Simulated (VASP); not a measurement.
CO2: single point with PBE

CO2:

```xyz
12
Lattice="5.9406 0.0000 0.0000 0.0000 5.9406 0.0000 0.0000 0.0000 6.7021" Properties=species:S:1:pos:R:3 pbc="T T T"
C     0.0000    0.0000    0.0000
C     2.9703    0.0000    3.3511
C     2.9703    2.9703    0.0000
C     0.0000    2.9703    3.3511
O     0.6623    0.6623    0.7472
O     2.3080    5.2783    4.0982
O     3.6326    2.3080    5.9550
O     5.2783    3.6326    2.6039
O     5.2783    5.2783    5.9550
O     3.6326    0.6623    2.6039
O     2.3080    3.6326    0.7472
O     0.6623    2.3080    4.0982
```

- Program: VASP 6.6.1
- Task: single point
- Functional: PBE
- Potentials or basis: VASP PAW PBE potentials, release 64 (C, O)
- Cutoff: 520 eV
- k mesh: 4 × 4 × 4
- Occupations: gaussian, width 0.05 eV
- Spin: no spin polarisation
- Dipole correction: no
- Further INCAR settings: ALGO = Normal; EDIFF = 1e-07; NBANDS = 44

| Quantity | Value |
| --- | --- |
| Pressure | -4.8 GPa |
| Largest force | 2.096 eV/Å |
| Band gap on the k mesh | 6.32 eV |

Forces on the atoms (eV/Å):
```
C    0.000  0.000  0.000
C    0.000  0.000  0.000
C    0.000  0.000  0.000
C    0.000  0.000  0.000
O   -1.160 -1.146 -1.317
O    1.160  1.146 -1.317
O   -1.160  1.146  1.317
O    1.160 -1.146  1.317
O    1.160  1.146  1.317
O   -1.160 -1.146  1.317
O    1.160 -1.146 -1.317
O   -1.160  1.146 -1.317
```

Stress tensor (GPa, compression positive):
```
-4.32  0.00  0.00
 0.00 -4.26  0.00
 0.00  0.00 -5.74
```

Levels at points of the mesh, in eV from the valence-band top:
| k point | band 29 | band 30 | band 31 | band 32 | band 33 | band 34 | band 35 | band 36 |
| --- | --- | --- | --- | --- | --- | --- | --- | --- |
| (0.00, 0.00, 0.00) | -0.15 | -0.14 | -0.13 | 0.00 | 6.32 | 7.60 | 7.71 | 7.73 |
| (0.50, 0.00, 0.00) | -0.20 | -0.20 | -0.12 | -0.12 | 7.64 | 7.64 | 7.71 | 7.71 |
| (0.00, 0.50, 0.00) | -0.20 | -0.20 | -0.11 | -0.11 | 7.61 | 7.61 | 7.65 | 7.65 |
| (0.50, 0.50, 0.00) | -0.19 | -0.19 | -0.19 | -0.19 | 7.63 | 7.63 | 7.63 | 7.63 |
| (0.00, 0.00, 0.50) | -0.22 | -0.22 | -0.07 | -0.07 | 7.38 | 7.38 | 7.64 | 7.64 |
| (0.50, 0.00, 0.50) | -0.18 | -0.18 | -0.18 | -0.18 | 7.67 | 7.67 | 7.67 | 7.67 |
| (0.00, 0.50, 0.50) | -0.18 | -0.18 | -0.18 | -0.18 | 7.65 | 7.65 | 7.65 | 7.65 |
| (0.50, 0.50, 0.50) | -0.17 | -0.17 | -0.17 | -0.17 | 7.67 | 7.67 | 7.67 | 7.67 |

Run time: 5.2 min on 1 thread of AMD EPYC 7R13 Processor (Zen 3), with other jobs on the host, peak memory 0.4 GiB.

Caveat: the cell stands under tension; this functional lacks dispersion, which holds the molecules together, so the pressure and a relaxed volume are unreliable; forces of over 1 eV/Å act on the atoms, so gaps and moduli don't describe the material at rest. A k mesh can miss the band edges.
